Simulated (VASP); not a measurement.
A run of VASP 6.6.1:

The input POSCAR:

```
PtS2
1.0
   -2.3438427867      2.3438427867      5.7741792702
    2.3438427867     -2.3438427867      5.7741792702
    2.3438427867      2.3438427867     -5.7741792702
Pt S
2 4
Direct
    0.7500000000      0.2500000000      0.5000000000
    0.0000000000      0.0000000000      0.0000000000
    0.5481685072      0.0481685072      0.5000000000
    0.7981685072      0.7981685072      0.0000000000
    0.2018314928      0.2018314928      0.0000000000
    0.9518314928      0.4518314928      0.5000000000
```

File INCAR.step1:

```
SYSTEM = PtS2
PREC = Accurate
ENCUT = 520
ISMEAR = -1
SIGMA = 0.03
LREAL = .False.
LASPH = .True.
NELM = 80
NBANDS = 31
GGA = PE
ALGO = Normal
EDIFF = 1E-4
LWAVE = .True.
LCHARG = .False.
```

The input INCAR.step2:

```
SYSTEM = PtS2
PREC = Accurate
ENCUT = 520
EDIFF = 1E-6
ISMEAR = -1
SIGMA = 0.03
LREAL = .False.
LASPH = .True.
NELM = 80
ALGO = Normal
ISIF = 2
LWAVE = .False.
LCHARG = .True.
METAGGA = R2SCAN
LMIXTAU = .True.
LUSE_VDW = .True.
IVDW_NL = 2
BPARAM = 11.95
CPARAM = 0.0093
LELF = .True.
LVHAR = .True.
NBANDS = 31
ISTART = 1
```

File KPOINTS:

```
Automatic mesh
0
Gamma
  8 8 8
  0 0 0
```

Potentials or basis: VASP PAW PBE potentials, release 64 (Pt, S).

Command:

```console
$ cat potpaw_PBE.64/Pt/POTCAR potpaw_PBE.64/S/POTCAR > POTCAR
$ cp INCAR.step1 INCAR
$ mpirun -np 1 vasp_std > vasp.out
$ cp INCAR.step2 INCAR
$ mpirun -np 1 vasp_std > vasp.out
```

Hardware: 1 thread of Intel(R) Xeon(R) Platinum 8259CL CPU @ 2.50GHz (Skylake/Cascade Lake), with other jobs on the host.

Q: Estimate the wall time of this run.

A: Wall time 28 min on 1 thread of Intel(R) Xeon(R) Platinum 8259CL CPU @ 2.50GHz (Skylake/Cascade Lake), with other jobs on the host, peak memory 0.93 GiB. Counts: k points 59.
